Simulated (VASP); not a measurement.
# Nb3B5 in VASP: a series of runs

The runs below take Nb3B5 through single point, relaxation of cell and atoms, with PBE.

All numbers are computed with VASP 6.6.1; they aren't measurements. Logs are shortened: lines on timing, memory, paths and dates and some standing lists are left out, and cuts for length are marked.

## 1. The cell of the first run

The typed cell holds 8 atoms: a = 3.122 Å, b = 3.122 Å, c = 9.635 Å, α = 90.00°, β = 90.00°, γ = 120.00°.

## 2. Single point, PBE

Input file INCAR:

```
SYSTEM = Nb3B5
PREC = Accurate
ENCUT = 520
EDIFF = 1E-7
ISMEAR = 0
SIGMA = 0.2
LREAL = .False.
LASPH = .True.
NELM = 100
ALGO = Normal
ISIF = 2
LWAVE = .False.
LCHARG = .False.
GGA = PE
NBANDS = 37
```

Input file KPOINTS:

```
regular mesh
0
Gamma
  12 12 2
  0 0 0
```

Input file POSCAR:

```
Nb3B5
1.0
    3.1220882422     -0.0000819405     -0.0000389308
   -1.5611113948      2.7036041981      0.0001100001
   -0.0002114966      0.0004312640      9.6350825079
Nb B
3 5
Direct
   -0.0000063154      1.0000199785      0.1576161877
    0.0000599889     -0.0000159632      0.8423823308
    0.0000013245      0.0000012277      0.5000035464
    0.3332509890      0.6666887979      0.0000014275
    0.3333088953      0.6666714488      0.3293080163
    0.6666499778      0.3333499958      0.3238908329
    0.3333666462      0.6666446011      0.6707250676
    0.6667018270      0.3333065800      0.6760725907
```

Potentials or basis: VASP PAW PBE potentials, release 64 (Nb_sv, B).

Launch:

```
$ cat potpaw_PBE.64/Nb_sv/POTCAR potpaw_PBE.64/B/POTCAR > POTCAR
$ mpirun -np 1 vasp_std > vasp.out
```

OUTCAR:

```text
SYSTEM = Nb3B5
   PREC = Accurate
   ENCUT = 520
   EDIFF = 1E-7
   ISMEAR = 0
   LREAL = .False.
   LASPH = .True.
   NELM = 100
   ISIF = 2
   GGA = PE

 ion  position               nearest neighbor table
   1  1.000  0.000  0.158-   4 2.36   4 2.36   4 2.36   6 2.41   6 2.41   6 2.41   5 2.45   5 2.45
                             5 2.45   2 3.04
   2  0.000  1.000  0.842-   4 2.36   4 2.36   4 2.36   8 2.41   8 2.41   8 2.41   7 2.45   7 2.45
                             7 2.45   1 3.04
   3  0.000  0.000  0.500-   5 2.44   5 2.44   5 2.44   7 2.44   7 2.44   7 2.44   8 2.48   8 2.48
                             8 2.48   6 2.48   6 2.48   6 2.48
   4  0.333  0.667  0.000-   2 2.36   1 2.36   1 2.36   2 2.36   1 2.36   2 2.36
   5  0.333  0.667  0.329-   6 1.80   6 1.80   6 1.80   3 2.44   3 2.44   3 2.44   1 2.45   1 2.45
                             1 2.45
   6  0.667  0.333  0.324-   5 1.80   5 1.80   5 1.80   1 2.41   1 2.41   1 2.41   3 2.48   3 2.48
                             3 2.48
   7  0.333  0.667  0.671-   8 1.80   8 1.80   8 1.80   3 2.44   3 2.44   3 2.44   2 2.45   2 2.45
                             2 2.45
   8  0.667  0.333  0.676-   7 1.80   7 1.80   7 1.80   2 2.41   2 2.41   2 2.41   3 2.48   3 2.48
                             3 2.48

  LATTYP: Found a base centered monoclinic cell.
 ALAT       =    25.1877647110
 B/A-ratio  =     0.1239525730
 C/A-ratio  =     0.4386353201
 COS(beta)  =    -0.9823190883

  Lattice vectors:

 A1 = (   1.5610537966,   8.1102174493,  -9.6348303692)
 A2 = (  -1.5610344456,   8.1102993898,  -9.6347914384)
 A3 = (  -0.0000769492,  -5.4066951917,   9.6349014385)

Analysis of symmetry for initial positions (statically):
=====================================================================
 Subroutine PRICEL returns:
 Original cell was already a primitive cell.

 Routine SETGRP: Setting up the symmetry group for a
 base centered monoclinic supercell.

 Subroutine GETGRP returns: Found  1 space group operations
 (whereof  1 operations were pure point group operations)
 out of a pool of  4 trial point group operations.

The static configuration has the point symmetry C_1 .

Analysis of symmetry for dynamics (positions and initial velocities):
=====================================================================
 Subroutine PRICEL returns:
 Original cell was already a primitive cell.

 Routine SETGRP: Setting up the symmetry group for a
 base centered monoclinic supercell.

 Subroutine GETGRP returns: Found  1 space group operations
 (whereof  1 operations were pure point group operations)
 out of a pool of  4 trial point group operations.

The dynamic configuration has the point symmetry C_1 .

 Subroutine INISYM returns: Found  1 space group operations
 (whereof  1 operations are pure point group operations),
 and found     1 'primitive' translations

----------------------------------------------------------------------------------------

                                     Primitive cell

  volume of cell :      81.3274

  direct lattice vectors                    reciprocal lattice vectors
     3.122088242 -0.000081940 -0.000038931     0.320303296  0.184949086 -0.000001247
    -1.561111395  2.703604198  0.000110000     0.000009708  0.369882232 -0.000016556
    -0.000211497  0.000431264  9.635082508     0.000001294 -0.000003476  0.103787383

  length of vectors
     3.122088244  3.121945621  9.635082520     0.369865335  0.369882233  0.103787383

  position of ions in fractional coordinates (direct lattice)
     0.999993685  0.000019978  0.157616188
     0.000059989  0.999984037  0.842382331
     0.000001324  0.000001228  0.500003546
     0.333250989  0.666688798  0.000001428
     0.333308895  0.666671449  0.329308016
     0.666649978  0.333349996  0.323890833
     0.333366646  0.666644601  0.670725068
     0.666701827  0.333306580  0.676072591

  ion indices of the primitive-cell ions
   primitive index   ion index
[... 35 lines left out ...]
|           W WW W  AAAAAA  RRRRR   N  N N  II  N  N N  G  GGG   !            |
|           WW  WW  A    A  R   R   N   NN  II  N   NN  G    G                |
|           W    W  A    A  R    R  N    N  II  N    N   GGGG   !!!           |
|                                                                             |
|     Your reciprocal lattice and k-lattice belong to different lattice       |
|     classes:                                                                |
|                                                                             |
|        The reciprocal lattice is triclinic,                                 |
|        whereas your k-lattice is base-centered monoclinic.                  |
|                                                                             |
|     Results are often still useful ...                                      |
|                                                                             |
 -----------------------------------------------------------------------------

 Subroutine IBZKPT returns following result:
 ===========================================

 Found    148 irreducible k-points:

 Following reciprocal coordinates:
            Coordinates               Weight
  0.000000  0.000000  0.000000      1.000000
  0.083333  0.000000 -0.000000      2.000000
  0.166667 -0.000000 -0.000000      2.000000
  0.250000 -0.000000 -0.000000      2.000000
  0.333333 -0.000000 -0.000000      2.000000
  0.416667  0.000000 -0.000000      2.000000
[... 16 lines left out ...]
  0.250000  0.166667 -0.000000      2.000000
  0.333333  0.166667  0.000000      2.000000
 [... further k-points ...]
   k-points           NKPTS =    148   k-points in BZ     NKDIM =    148   number of bands    NBANDS=     37
   number of dos      NEDOS =    301   number of ions     NIONS =      8
   total plane-waves  NPLWV =  41472
   dimension x,y,z NGX =    24 NGY =   24 NGZ =   72
   dimension x,y,z NGXF=    48 NGYF=   48 NGZF=  144
   ions per type =               3   5
   NGX,Y,Z   is equivalent  to a cutoff of  12.78, 12.78, 12.42 a.u.
   NGXF,Y,Z  is equivalent  to a cutoff of  25.56, 25.56, 24.85 a.u.
 SYSTEM =  Nb3B5
   PREC   = accura    normal or accurate (medium, high low for compatibility)
   ISTART =      0    job   : 0-new  1-cont  2-samecut
   ICHARG =      2    charge: 1-file 2-atom 10-const
   ISPIN  =      1    spin polarized calculation?
   LNONCOLLINEAR =      F non collinear calculations
   LSORBIT =      F    spin-orbit coupling
   LASPH  =      T    aspherical Exc in radial PAW
   ENCUT  =  520.0 eV  38.22 Ry    6.18 a.u.   5.81  5.80 17.91*2*pi/ulx,y,z
   NELM   =    100;   NELMIN=  2; NELMDL= -5     # of ELM steps
   EDIFF  = 0.1E-06   stopping-criterion for ELM
   LREAL  =      F    real-space projection
   EDIFFG = 0.1E-05   stopping-criterion for IOM
   NSW    =      0    number of steps for IOM
   IBRION =     -1    ionic relax: 0-MD 1-quasi-New 2-CG
   NFREE  =      0    steps in history (QN), initial steepest desc. (CG)
   ISIF   =      2    stress and relaxation
   ISYM   =      2    0-nonsym 1-usesym 2-fastsym
   POTIM  = 0.5000    time-step for ionic-motion
   TEBEG  =    0.0;   TEEND  =   0.0 temperature during run
   PSTRESS=    0.0 pullay stress
   NELECT =      54.0000    total number of electrons
   NUPDOWN=      -1.0000    fix difference up-down
   EMIN   =  10.00;   EMAX   =-10.00  energy-range for DOS
   EFERMI =   0.00;   METHOD = LEGACY
   ISMEAR =     0;   SIGMA  =   0.20  broadening in eV -4-tet -1-fermi 0-gaus
   EFERMI_NEDOS =   21; number of points for ismear=-14 and -15
   IALGO  =     38    algorithm
   IMIX   =      4    mixing-type and parameters
     AMIX     =   0.40;   BMIX     =  1.00
     AMIX_MAG =   1.60;   BMIX_MAG =  1.00
  volume/ion in A,a.u.               =      10.17        68.60
  Fermi-wavevector in a.u.,A,eV,Ry     =   1.428215  2.698936 27.753152  2.039799
  Thomas-Fermi vector in A             =   2.548301
   LORBIT       =      0    0 simple, 1 ext, 2 COOP (PROOUT), +10 PAW based schemes
   GGA     = PE    functional components
   LHFCALC =     F    Hartree Fock is set to
   AEXX    =    0.0000 exact exchange contribution
   IVDW    =     0    specifies the selected vdW correction
   LEPSILON=     F    determine dielectric tensor
   LRPA    =     F    only Hartree local field effects (RPA)
 non-spin polarized calculation
 Gauss-broadening in eV      SIGMA  =   0.20
  energy-cutoff  :      520.00
  volume of cell :       81.33
 maximum number of plane-waves:      2208
   NGX = 11   NGY = 11   NGZ = 35

 number of electron      54.0000000 magnetization

 Free energy of the ion-electron system (eV)
  ---------------------------------------------------
  ext. energy  EPLUGINS =         0.00000000
  ---------------------------------------------------
  free energy    TOTEN  =       -69.40608138 eV

  energy without entropy =      -69.37899884  energy(sigma->0) =      -69.39254011

 E-fermi :  11.0652     XC(G=0): -12.8018

 val. band max:       11.0629690451   @ k =   0.0833   0.0833   0.0000
 cond. band min:      11.1193113132   @ k =   0.3333   0.3333   0.5000
 fundamental gap:      0.0563422681
 Fermi energy:        11.0651666422

 k-point     1 :       0.0000    0.0000    0.0000
  band No.  band energies     occupation
      1     -44.4939      2.00000
      2     -43.6394      2.00000
      3     -43.6127      2.00000
      4     -20.7977      2.00000
      5     -20.2476      2.00000
      6     -20.2474      2.00000
[... 949 lines left out ...]
     36      16.5915      0.00000
     37      17.0143      0.00000

 [... further k-points ...]

------------------------ aborting loop because EDIFF is reached ----------------------------------------

  FORCE on cell =-STRESS in cart. coord.  units (eV):
  Direction    XX          YY          ZZ          XY          YZ          ZX
  --------------------------------------------------------------------------------------
  -------------------------------------------------------------------------------------
  Total       -0.0825229     -0.0643813     -0.2542622      0.0032343     -0.0081840      0.0024007
  in kB       -1.6257283     -1.2683334     -5.0090488      0.0637160     -0.1612283      0.0472944
  external PRESSURE =      -2.6343702 kB  Pullay stress =       0.0000000 kB

 VOLUME and BASIS-vectors are now :
 -----------------------------------------------------------------------------
  energy-cutoff  :      520.00
  volume of cell :       81.33
      direct lattice vectors                 reciprocal lattice vectors
     3.122088242 -0.000081940 -0.000038931     0.320303296  0.184949086 -0.000001247
    -1.561111395  2.703604198  0.000110000     0.000009708  0.369882232 -0.000016556
    -0.000211497  0.000431264  9.635082508     0.000001294 -0.000003476  0.103787383

 POSITION                                       TOTAL-FORCE (eV/Angst)
 -----------------------------------------------------------------------------------
      3.12200      0.00004      1.51861        -0.000685     -0.000066      0.024032
     -1.56108      2.70392      8.11653        -0.002176     -0.000318     -0.023898
     -0.00010      0.00022      4.81758         0.000412     -0.000349     -0.000521
     -0.00034      1.80244      0.00007         0.002130      0.000165     -0.000079
     -0.00020      1.80253      3.17297         0.000486      0.000470      0.002682
      1.56088      0.90133      3.12073         0.000329     -0.000512     -0.007301
     -0.00005      1.80261      6.46255        -0.000101      0.000207     -0.006500
      1.56103      0.90137      6.51403        -0.000395      0.000403      0.011585
 -----------------------------------------------------------------------------------
    total drift:                                0.000000     -0.000000      0.000015

  FREE ENERGIE OF THE ION-ELECTRON SYSTEM (eV)
  ---------------------------------------------------
  free  energy   TOTEN  =       -69.4060813800 eV

  energy  without entropy=      -69.3789988380  energy(sigma->0) =      -69.39254011
```

It took 17 min on 1 thread of Intel Xeon 8259CL, shared host; peak memory 0.44 GiB.

Results:

```yaml
Free_energy: -69.4061 eV
Pressure: -0.3 GPa
Largest_force: 0.024 eV/Å
Band_gap_on_the_k_mesh: zero (bands 27 and 28 overlap by 0.61 eV)
```

Forces in eV/Å, atoms in the order of the input:
```
Nb  -0.001  0.000  0.024
Nb  -0.002  0.000 -0.024
Nb   0.000  0.000 -0.001
B    0.002  0.000  0.000
B    0.000  0.000  0.003
B    0.000 -0.001 -0.007
B    0.000  0.000 -0.006
B    0.000  0.000  0.012
```

Stress tensor (GPa, compression positive):
```
-0.16  0.01  0.00
 0.01 -0.13 -0.02
 0.00 -0.02 -0.50
```

## 3. Relaxation of cell and atoms, PBE

This run uses another cell than the first one, of 10.14 Å³/atom.

Input file INCAR:

```
  PREC = Accurate
  ENCUT = 600
  EDIFF = 1E-6
  ISMEAR = 0
  SIGMA = 0.1
  LREAL = False
  LASPH = True
  NELM = 80
  ALGO = Normal
  ISIF = 3
  LWAVE = False
  LCHARG = False
  GGA = PE
  IBRION = 2
  NSW = 100
  EDIFFG = -0.01
```

Input file KPOINTS:

```
regular mesh
0
Gamma
  12 12 4
```

Input file POSCAR:

```
Nb3B5
1.0
    3.1187778404      0.0000000000      0.0000000000
   -1.5593889202      2.7009408386      0.0000000000
    0.0000000000      0.0000000000      9.6317456801
Nb B
3 5
Direct
    0.0000000000      0.0000000000      0.1573594148
    0.0000000000      0.0000000000      0.8426405852
    0.0000000000      0.0000000000      0.5000000000
    0.3333333333      0.6666666667      0.0000000000
    0.3333333333      0.6666666667      0.3290349830
    0.6666666667      0.3333333333      0.3242705884
    0.3333333333      0.6666666667      0.6709650170
    0.6666666667      0.3333333333      0.6757294116
```

Potentials or basis: VASP PAW PBE potentials, release 64 (Nb_sv, B).

Launch:

```
$ cat potpaw_PBE.64/Nb_sv/POTCAR potpaw_PBE.64/B/POTCAR > POTCAR
$ mpirun -np 1 vasp_std > vasp.out
```

OUTCAR:

```text
PREC = Accurate
   ENCUT = 600
   EDIFF = 1E-6
   ISMEAR = 0
   LREAL = False
   LASPH = True
   NELM = 80
   ISIF = 3
   GGA = PE
   IBRION = 2
   NSW = 100
   EDIFFG = -0.01

 ion  position               nearest neighbor table
   1  0.000  0.000  0.157-   4 2.35   4 2.35   4 2.35   6 2.41   6 2.41   6 2.41   5 2.44   5 2.44
                             5 2.44   2 3.03
   2  0.000  0.000  0.843-   4 2.35   4 2.35   4 2.35   8 2.41   8 2.41   8 2.41   7 2.44   7 2.44
                             7 2.44   1 3.03
   3  0.000  0.000  0.500-   5 2.44   7 2.44   5 2.44   7 2.44   5 2.44   7 2.44   6 2.47   8 2.47
                             6 2.47   8 2.47   6 2.47   8 2.47
   4  0.333  0.667  0.000-   1 2.35   2 2.35   1 2.35   2 2.35   1 2.35   2 2.35
   5  0.333  0.667  0.329-   6 1.80   6 1.80   6 1.80   3 2.44   3 2.44   3 2.44   1 2.44   1 2.44
                             1 2.44
   6  0.667  0.333  0.324-   5 1.80   5 1.80   5 1.80   1 2.41   1 2.41   1 2.41   3 2.47   3 2.47
                             3 2.47
   7  0.333  0.667  0.671-   8 1.80   8 1.80   8 1.80   3 2.44   3 2.44   3 2.44   2 2.44   2 2.44
                             2 2.44
   8  0.667  0.333  0.676-   7 1.80   7 1.80   7 1.80   2 2.41   2 2.41   2 2.41   3 2.47   3 2.47
                             3 2.47

  LATTYP: Found a hexagonal cell.
[... 204 lines left out ...]
  -------------------------------------------------------------------------------------
  Total        0.1374144      0.1374144      0.2092399      0.0000000      0.0000000      0.0000000
  in kB        2.7135531      2.7135531      4.1319069      0.0000000      0.0000000      0.0000000
  external PRESSURE =       3.1863377 kB  Pullay stress =       0.0000000 kB
[... 239 lines left out ...]
--------------------------------------- Ionic step        7  -------------------------------------------

 number of electron      54.0000002 magnetization

 Free energy of the ion-electron system (eV)
  ---------------------------------------------------
  ext. energy  EPLUGINS =         0.00000000
  ---------------------------------------------------
  free energy    TOTEN  =       -69.40631839 eV

  energy without entropy =      -69.40052548  energy(sigma->0) =      -69.40342193

 E-fermi :  11.0479     XC(G=0): -12.8066

 val. band max:       11.0458747319   @ k =   0.0833   0.0833   0.0000
 cond. band min:      11.0717884561   @ k =   0.0833   0.0833   0.0000
 fundamental gap:      0.0259137242
 Fermi energy:        11.0479053341

 k-point     1 :       0.0000    0.0000    0.0000
  band No.  band energies     occupation
      1     -44.4910      2.00000
      2     -43.6226      2.00000
      3     -43.5963      2.00000
      4     -20.7927      2.00000
      5     -20.2448      2.00000
      6     -20.2448      2.00000
[... 829 lines left out ...]
     31      13.1563      0.00000
     32      13.5074      0.00000

 [... further k-points ...]

------------------------ aborting loop because EDIFF is reached ----------------------------------------

  FORCE on cell =-STRESS in cart. coord.  units (eV):
  Direction    XX          YY          ZZ          XY          YZ          ZX
  --------------------------------------------------------------------------------------
  -------------------------------------------------------------------------------------
  Total       -0.0069632     -0.0069632     -0.0123203      0.0000000      0.0000000      0.0000000
  in kB       -0.1373099     -0.1373099     -0.2429480      0.0000000      0.0000000      0.0000000
  external PRESSURE =      -0.1725226 kB  Pullay stress =       0.0000000 kB
[... 23 lines left out ...]
  FREE ENERGIE OF THE ION-ELECTRON SYSTEM (eV)
  ---------------------------------------------------
  free  energy   TOTEN  =       -69.4063183853 eV

  energy  without entropy=      -69.4005254759  energy(sigma->0) =      -69.40342193

 reached required accuracy - stopping structural energy minimisation
```

Wall time 29 min (1 thread of Intel Xeon 8259CL, shared host); peak memory 0.35 GiB.

What came out:

- Free energy: -69.4063 eV
- Relaxed volume: 10.16 Å³/atom
- Relaxed cell: a = 3.120 Å, b = 3.120 Å, c = 9.637 Å, α = 90.00°, β = 90.00°, γ = 120.00°
- Space group after relaxing (to 0.1 Å): P-6m2 (No. 187)
- Energy gained by relaxing: 0.1 meV/atom
- Ionic steps: 7
- Pressure after relaxing: 0.0 GPa
- Largest force after relaxing: 0.004 eV/Å
- Band gap on the k mesh: zero (bands 27 and 28 overlap by 0.61 eV)

Forces in eV/Å, atoms in the order of the input:
```
Nb   0.000  0.000 -0.004
Nb   0.000  0.000  0.004
Nb   0.000  0.000  0.000
B    0.000  0.000  0.000
B    0.000  0.000  0.004
B    0.000  0.000  0.001
B    0.000  0.000 -0.004
B    0.000  0.000 -0.001
```

Step by step:
| step | energy change (eV) | largest force (eV/Å) | pressure (GPa) | volume (Å³) |
| --- | --- | --- | --- | --- |
| 1 | 0.0000 | 0.0942 | 0.32 | 81.13 |
| 2 | -0.0007 | 0.0317 | -0.43 | 81.37 |
| 3 | -0.0008 | 0.0343 | -0.28 | 81.32 |
| 4 | -0.0009 | 0.0286 | 0.19 | 81.18 |
| 5 | -0.0010 | 0.0188 | 0.07 | 81.23 |
| 6 | -0.0010 | 0.0195 | 0.06 | 81.23 |
| 7 | -0.0010 | 0.0037 | -0.02 | 81.25 |

Final structure:
```xyz
8
Lattice="3.1202 0.0000 0.0000 -1.5601 2.7022 0.0000 0.0000 0.0000 9.6366" Properties=species:S:1:pos:R:3 pbc="T T T"
Nb    0.0000    0.0000    1.5208
Nb   -1.5601    2.7022    8.1158
Nb    3.1202    0.0000    4.8183
B     0.0000    1.8014    0.0000
B     0.0000    1.8014    3.1750
B     1.5601    0.9007    3.1204
B     0.0000    1.8014    6.4616
B     1.5601    0.9007    6.5163
```

The gap in the log of VASP goes by the Fermi energy; the results here count the filled bands.